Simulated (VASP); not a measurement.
Set up this calculation in VASP 6.6.1, as the native input.

```
Task                   : single point
Functional             : r2SCAN
Potentials or basis    : VASP PAW PBE potentials, release 64 (Ti_sv)
Cutoff                 : 520 eV
k mesh                 : 13 × 13 × 1
Occupations            : gaussian, width 0.1 eV
Spin                   : no spin polarisation
Dipole correction      : yes
Further INCAR settings : ALGO = Normal; EDIFF = 1e-06; NBANDS = 38
```

The system is Ti, a slab with vacuum.

```xyz
5
Lattice="2.8161 0.0000 0.0000 -0.9387 2.6551 0.0000 0.0000 0.0000 24.1975" Properties=species:S:1:pos:R:3 pbc="T T T"
Ti    0.9387    1.3275    7.6403
Ti    0.0000    0.0000    9.7643
Ti    0.9387    1.3275   12.0987
Ti    0.0000    0.0000   14.4331
Ti    0.9387    1.3275   16.5571
```

These files were run (other wordings do the same):

POSCAR

```
Ti
1.0
    2.8161325264      0.0000000000      0.0000000000
   -0.9387108421      2.6550752082      0.0000000000
    0.0000000000      0.0000000000     24.1974503171
Ti
5
Direct
    0.5000000000      0.5000000000      0.3157497089
    0.0000000000      0.0000000000      0.4035276511
    0.5000000000      0.5000000000      0.5000000075
    0.0000000000      0.0000000000      0.5964723172
    0.5000000000      0.5000000000      0.6842503152
```

INCAR.step1

```
SYSTEM = Ti
ALGO = Normal ; DIPOL = 0.5 0.5 0.500
EDIFF = 1E-4 ; ENCUT = 520
GGA = PE ; IDIPOL = 3
ISMEAR = 0 ; LASPH = .True.
LCHARG = .False. ; LDIPOL = .True.
LREAL = .False. ; LWAVE = .True.
NBANDS = 38 ; NELM = 60
PREC = Accurate ; SIGMA = 0.1
```

INCAR.step2

```
SYSTEM = Ti
ALGO = Normal ; DIPOL = 0.5 0.5 0.500
EDIFF = 1E-6 ; ENCUT = 520
IDIPOL = 3 ; ISIF = 2
ISMEAR = 0 ; ISTART = 1
LASPH = .True. ; LCHARG = .False.
LDIPOL = .True. ; LMIXTAU = .True.
LREAL = .False. ; LWAVE = .False.
METAGGA = R2SCAN ; NBANDS = 38
NELM = 60 ; PREC = Accurate
SIGMA = 0.1
```

KPOINTS

```
k-points
0
Gamma
  13 13 1
  0 0 0
```

Potentials or basis: VASP PAW PBE potentials, release 64 (Ti_sv).

Command:

```bash
$ cat potpaw_PBE.64/Ti_sv/POTCAR > POTCAR
$ cp INCAR.step1 INCAR
$ mpirun -np 1 vasp_std > vasp.out
$ cp INCAR.step2 INCAR
$ mpirun -np 1 vasp_std > vasp.out
```

Results of the run:

```yaml
Largest_force: 0.040 eV/Å
Band_gap_on_the_k_mesh: zero (bands 30 and 31 overlap by 0.80 eV)
```

Caveat: the PAW data sets were made with another functional, which shifts forces and pressure a little.

Wall time 51 min on 1 thread of Intel(R) Xeon(R) Platinum 8488C (Sapphire Rapids) (shared host), peak memory 0.49 GiB.
